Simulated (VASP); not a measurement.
# GaSi2S2 (P-6m2) in VASP: notebook, part 2 of 2

VASP 6.6.1. Earlier steps stand in the parts before.

## Step 3: Single point, PBE

This run uses another cell than the first one, of 19.81 Å³/atom, 1.067 times its volume.

INCAR reads:

```
ALGO = Normal ; EDIFF = 1E-6
ENCUT = 500 ; GGA = PE
GGA_COMPAT = F ; ISIF = 2
ISMEAR = 0 ; LASPH = T
LCHARG = F ; LREAL = F
LWAVE = F ; NBANDS = 24
NELM = 120 ; PREC = Accurate
SIGMA = 0.2
```

KPOINTS reads:

```
k-points
0
Gamma
  5 5 2
```

POSCAR reads:

```
GaSi2S2
1.0
    4.3624293396     -0.0000000031      0.0000000000
   -2.1812146671      3.7779746319      0.0000000000
    0.0000000000      0.0000000000      6.0089560394
Ga Si S
1 2 2
Direct
    0.6666666667      0.3333333333      0.0000000000
    0.0000000000      0.0000000000      0.6952959842
    0.0000000000      0.0000000000      0.3047040158
    0.6666666667      0.3333333333      0.5000000000
    0.3333333333      0.6666666667      0.0000000000
```

Potentials or basis: VASP PAW PBE potentials, release 64 (Ga_d, Si, S).

Run with:

```bash
$ cat potpaw_PBE.64/Ga_d/POTCAR potpaw_PBE.64/Si/POTCAR potpaw_PBE.64/S/POTCAR > POTCAR
$ mpirun -np 1 vasp_std > vasp.out
```

Wall time 11 s (1 thread of AMD EPYC 9R45 (Zen 5), shared host); peak memory 0.18 GiB.

It converged, with:

```
Free energy   : -19.8338 eV
Pressure      : -0.2 GPa
Largest force : 0.084 eV/Å
```

Forces on the atoms (eV/Å):
```
Ga   0.000  0.000  0.000
Si   0.000  0.000 -0.084
Si   0.000  0.000  0.084
S    0.000  0.000  0.000
S    0.000  0.000  0.000
```

Stress tensor (GPa, compression positive):
```
 0.13  0.00  0.00
 0.00  0.13  0.00
 0.00  0.00 -0.82
```

Levels at points of the mesh, in eV from the Fermi level:
```tsv
k point	band 13	band 14	band 15	band 16	band 17	band 18	band 19	band 20
(0.00, 0.00, 0.00)	-3.55	-3.55	-1.94	-0.45	0.31	0.31	0.61	1.77
(0.00, 0.00, 0.50)	-3.57	-3.57	-1.84	-1.61	-0.05	-0.05	0.52	0.52
```

Caveat: the k points lie up to 0.52 Å⁻¹ apart.

## Step 4: Single point, PBE

This run uses another cell than the first one, of 26.25 Å³/atom, 1.414 times its volume.

INCAR reads:

```
SYSTEM = GaSi2S2
PREC = Accurate
ENCUT = 500
EDIFF = 1E-6
ISMEAR = 0
SIGMA = 0.2
LREAL = .FALSE.
LASPH = .TRUE.
NELM = 120
ALGO = Normal
ISIF = 2
LWAVE = .FALSE.
LCHARG = .FALSE.
GGA = PE
NBANDS = 24
GGA_COMPAT = .FALSE.
```

KPOINTS reads:

```
Automatic mesh
0
G
  5 5 2
  0 0 0
```

POSCAR reads:

```
GaSi2S2
1.0
    4.1661809564      0.0000000029      0.0000000000
   -2.0830904807      3.6080185436      0.0000000000
    0.0000000000      0.0000000000      8.7317988795
Ga Si S
1 2 2
Direct
    0.0000000000      0.0000000000      0.0000000000
    0.3333333333      0.6666666667      0.8619056576
    0.3333333333      0.6666666667      0.1380943424
    0.6666666667      0.3333333333      0.7931532173
    0.6666666667      0.3333333333      0.2068467827
```

Run with:

```bash
$ cat potpaw_PBE.64/Ga_d/POTCAR potpaw_PBE.64/Si/POTCAR potpaw_PBE.64/S/POTCAR > POTCAR
$ mpirun -np 1 vasp_std > vasp.out
```

Wall time 15 s (1 thread of AMD EPYC 9R45 (Zen 5), shared host); peak memory 0.2 GiB.

The run converged. Its results:

```yaml
Free_energy: -20.7915 eV
Pressure: 0.0 GPa
Largest_force: 0.054 eV/Å
```

Forces in eV/Å, atoms in the order of the input:
```
Ga   0.000  0.000  0.000
Si   0.000  0.000 -0.054
Si   0.000  0.000  0.054
S    0.000  0.000 -0.015
S    0.000  0.000  0.015
```

Stress tensor (GPa, compression positive):
```
-0.08  0.00  0.00
 0.00 -0.08  0.00
 0.00  0.00  0.15
```

Levels at points of the mesh, in eV from the Fermi level:
```
           k point  band 12  band 13  band 14  band 15  band 16  band 17  band 18  band 19  band 20  band 21
(0.00, 0.00, 0.00)    -3.71    -3.71    -3.23    -2.13    -1.40    -1.40    -0.51    -0.09     1.75     1.75
(0.00, 0.00, 0.50)    -3.71    -3.71    -3.15    -2.30    -1.40    -1.40    -0.43    -0.07     1.74     1.74
```

Caveat: this functional lacks dispersion, which binds the layers, so the pressure and a relaxed spacing across them are unreliable.

## Step 5: Single point, PBE

This run uses another cell than the first one, of 28.68 Å³/atom, 1.545 times its volume.

INCAR is that of step 4.

KPOINTS is that of step 4.

POSCAR reads:

```
GaSi2S2
1.0
    4.2551866007      0.0000000029      0.0000000000
   -2.1275933029      3.6850996926      0.0000000000
    0.0000000000      0.0000000000      9.1436734802
Ga Si S
1 2 2
Direct
    0.3333333333      0.6666666667      0.0000000000
    0.6666666667      0.3333333333      0.5000000000
    0.6666666667      0.3333333333      0.0000000000
    0.6666666667      0.3333333333      0.2748600943
    0.6666666667      0.3333333333      0.7251399057
```

Potentials or basis: VASP PAW PBE potentials, release 64 (Ga_d, Si, S).

Run with:

```bash
$ cat potpaw_PBE.64/Ga_d/POTCAR potpaw_PBE.64/Si/POTCAR potpaw_PBE.64/S/POTCAR > POTCAR
$ mpirun -np 1 vasp_std > vasp.out
```

OUTCAR:

```text
SYSTEM = GaSi2S2
   PREC = Accurate
   ENCUT = 500
   EDIFF = 1E-6
   ISMEAR = 0
   LREAL = .FALSE.
   LASPH = .TRUE.
   NELM = 120
   ISIF = 2
   GGA = PE

 ion  position               nearest neighbor table
   1  0.333  0.667  0.000-   3 2.46   3 2.46   3 2.46
   2  0.667  0.333  0.500-   4 2.06   5 2.06
   3  0.667  0.333  0.000-   1 2.46   1 2.46   1 2.46   5 2.51   4 2.51
   4  0.667  0.333  0.275-   2 2.06   3 2.51
   5  0.667  0.333  0.725-   2 2.06   3 2.51

  LATTYP: Found a hexagonal cell.
 ALAT       =     4.2551866007
[... 455 lines left out ...]
  --------------------------------------------------------------------------------------
  -------------------------------------------------------------------------------------
  Total        0.0006918      0.0006918     -0.0236781     -0.0000000      0.0000000      0.0000000
  in kB        0.0077307      0.0077307     -0.2645874     -0.0000000      0.0000000      0.0000000
  external PRESSURE =      -0.0830420 kB  Pullay stress =       0.0000000 kB

 VOLUME and BASIS-vectors are now :
 -----------------------------------------------------------------------------
  energy-cutoff  :      500.00
  volume of cell :      143.38
      direct lattice vectors                 reciprocal lattice vectors
     4.255186601  0.000000003  0.000000000     0.235007320  0.135681540  0.000000000
    -2.127593303  3.685099693  0.000000000    -0.000000000  0.271363079  0.000000000
     0.000000000  0.000000000  9.143673480     0.000000000  0.000000000  0.109365235

 POSITION                                       TOTAL-FORCE (eV/Angst)
 -----------------------------------------------------------------------------------
     -0.00000      2.45673      0.00000        -0.000000     -0.000000      0.000000
      2.12759      1.22837      4.57184         0.000000      0.000000      0.000000
      2.12759      1.22837      0.00000         0.000000      0.000000      0.000000
      2.12759      1.22837      2.51323         0.000000      0.000000      0.038303
      2.12759      1.22837      6.63044         0.000000      0.000000     -0.038303
 -----------------------------------------------------------------------------------
    total drift:                                0.000002     -0.000001     -0.000000

  FREE ENERGIE OF THE ION-ELECTRON SYSTEM (eV)
  ---------------------------------------------------
  free  energy   TOTEN  =       -20.4046450136 eV

  energy  without entropy=      -20.3877468436  energy(sigma->0) =      -20.39619593
```

stdout:

```text
POSCAR found type information on POSCAR GaSiS
 POSCAR found :  3 types and       5 ions
 scaLAPACK will be used
 LDA part: xc-table for (Slater+PW92), standard interpolation
 POSCAR, INCAR and KPOINTS ok, starting setup
 FFT: planning ... GRIDC
 FFT: planning ... GRID_SOFT
 FFT: planning ... GRID
 WAVECAR not read
 entering main loop
```

Run time: 21 s. Hardware: 1 thread of AMD EPYC 9R45 (Zen 5), shared host; peak memory 0.22 GiB.

What came out:

```yaml
Free_energy: -20.4046 eV
Pressure: 0.0 GPa
Largest_force: 0.038 eV/Å
```

Forces in eV/Å, atoms in the order of the input:
```
Ga   0.000  0.000  0.000
Si   0.000  0.000  0.000
Si   0.000  0.000  0.000
S    0.000  0.000  0.038
S    0.000  0.000 -0.038
```

## Step 6: The runs side by side

```csv
cell,gap on the mesh (eV),pressure (GPa),largest force (eV/Å)
"a = 3.323, b = 3.323, c = 9.707 Å, angles 90.0, 90.0, 120.0°, 5 atoms",none,-0.2,0.02
"a = 4.362, b = 4.362, c = 6.009 Å, angles 90.0, 90.0, 120.0°, 5 atoms",none,-0.2,0.08
"a = 4.166, b = 4.166, c = 8.732 Å, angles 90.0, 90.0, 120.0°, 5 atoms",none,0.0,0.05
"a = 4.255, b = 4.255, c = 9.144 Å, angles 90.0, 90.0, 120.0°, 5 atoms",none,0.0,0.04
```

Alike in all rows: task single point; level PBE; potentials or basis VASP PAW PBE potentials, release 64 (Ga_d, Si, S); no spin polarisation; k mesh 5 × 5 × 2; cutoff (eV) 500; smearing gaussian 0.2 eV.

Caveats: some runs use coarse meshes; this functional lacks dispersion, which binds the layers, so the pressure and a relaxed spacing across them are unreliable (some runs).

Total energies depend on the potentials used, so only differences within one code and one set of settings carry meaning.
